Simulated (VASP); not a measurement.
Tl: relaxation of cell and atoms with PBE

The system is Tl.

```
Tl
1.0
     3.43000    0.00000    0.00000
    -1.71500    2.97047    0.00000
     0.00000    0.00000    5.60119
Tl
2
Direct
  0.33333 0.66667 0.25000
  0.66667 0.33333 0.75000
```

```yaml
Program: VASP 6.6.1
Task: relaxation of cell and atoms
Functional: PBE
Potentials_or_basis: VASP PAW PBE potentials, release 64 (Tl_d)
Cutoff: 600 eV
k_mesh: 7 × 7 × 4
Occupations: fermi-dirac, width 0.1 eV
Spin: no spin polarisation
Target_pressure: 5 GPa
Dipole_correction: no
Further_INCAR_settings: ALGO = Normal; EDIFF = 1e-07; IBRION = 2; EDIFFG = -0.02; NSW = 80; ISIF = 3
```

```
Relaxed volume                                             : 27.54 Å³/atom
Relaxed cell                                               : a = 3.389 Å, b = 3.389 Å, c = 5.538 Å, α = 90.00°, β = 90.00°, γ = 120.00°
Space group after relaxing (to 0.1 Å)                      : P6_3/mmc (No. 194)
Energy change on relaxing (the run minimises the enthalpy) : +25.5 meV/atom
Ionic steps                                                : 4
Pressure after relaxing                                    : 5.0 GPa
Band gap on the k mesh                                     : zero (bands 13 and 14 overlap by 5.39 eV)
```

Stress tensor (GPa, compression positive):
```
4.91 0.00 0.00
0.00 4.91 0.00
0.00 0.00 5.07
```

The path:
| step | energy change (eV) | largest force (eV/Å) | pressure (GPa) | volume (Å³) |
| --- | --- | --- | --- | --- |
| 1 | 0.0000 | 0.0000 | 3.33 | 57.07 |
| 2 | 0.0652 | 0.0000 | 5.38 | 54.65 |
| 3 | 0.0522 | 0.0000 | 5.01 | 55.05 |
| 4 | 0.0509 | 0.0000 | 4.96 | 55.09 |

Final structure:
```
CELL_PARAMETERS angstrom
3.38908 0.00000 0.00000
-1.69454 2.93503 0.00000
0.00000 0.00000 5.53811
ATOMIC_POSITIONS crystal
Tl 0.33333 0.66667 0.25000
Tl 0.66667 0.33333 0.75000
```

Levels at points of the mesh, in eV from the Fermi level:
```tsv
k point	band 10	band 11	band 12	band 13	band 14	band 15	band 16	band 17
(0.00, 0.00, 0.00)	-11.14	-10.32	-5.33	-3.09	8.50	8.50	10.51	10.60
(0.00, 0.00, 0.50)	-11.26	-8.87	-8.87	3.14	3.14	9.47	9.47	9.47
```

Run time: 39 s on 1 thread of Intel Xeon 8481C, with other jobs on the host, peak memory 0.2 GiB.

Caveat: the cell is relaxed towards a set pressure, so the run minimises the enthalpy, not the energy; spin-orbit coupling is left out, which moves the levels of the heavy elements.
